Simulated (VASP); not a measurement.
Crystal: GaBi2B.

```
B Ga Bi
1.0
     2.09037    1.20688    6.96312
    -2.09037    1.20688    6.96312
     0.00000   -2.41375    6.96312
B Ga Bi
1 1 2
Cartesian
  2.0904 1.2069 6.9501
  0.0000 0.0000 10.4104
  0.0000 0.0000 7.6703
  0.0000 0.0000 18.4887
```

Base run:

| Item | Value |
| --- | --- |
| Program | VASP 6.6.1 |
| Functional | r2SCAN |
| Potentials or basis | VASP PAW PBE potentials, release 64 (B, Ga_d, Bi_d) |
| Cutoff | 520 eV |
| k mesh | 6 × 6 × 6 |
| Occupations | fermi-dirac, width 0.02 eV |
| Spin | no spin polarisation |

Its results: band gap on the k mesh zero (bands 23 and 24 overlap by 0.58 eV); pressure 0.0 GPa; largest force 0.009 eV/Å.

Question: The run is repeated on the same cell with these changes: occupations from fermi-dirac, width 0.02 eV to fermi-dirac, width 0.5 eV; further incar settings from ALGO = Normal; EDIFF = 1e-07; NBANDS = 31 to ALGO = Normal; EDIFF = 1e-06; NBANDS = 31. What comes out?

Answer: Band gap on the k mesh zero (bands 23 and 24 overlap by 0.53 eV); pressure 0.9 GPa; largest force 0.327 eV/Å.

Caveats: the PAW data sets were made with another functional, which shifts forces and pressure a little; spin-orbit coupling is left out, which moves the levels of the heavy elements; so wide a smearing shifts energies and pressures (at least some runs).

Of two timed runs behind this (r2SCAN single point; inputs of 4 atoms), the shorter took 19 min of wall time and the longer 24 min, on one MPI rank of Intel Xeon Platinum 8259CL (Skylake/Cascade Lake) or Intel Xeon Platinum 8488C (Sapphire Rapids). Launch command: `mpirun -np 1 vasp_std > vasp.out`. The hosts were shared with other jobs.
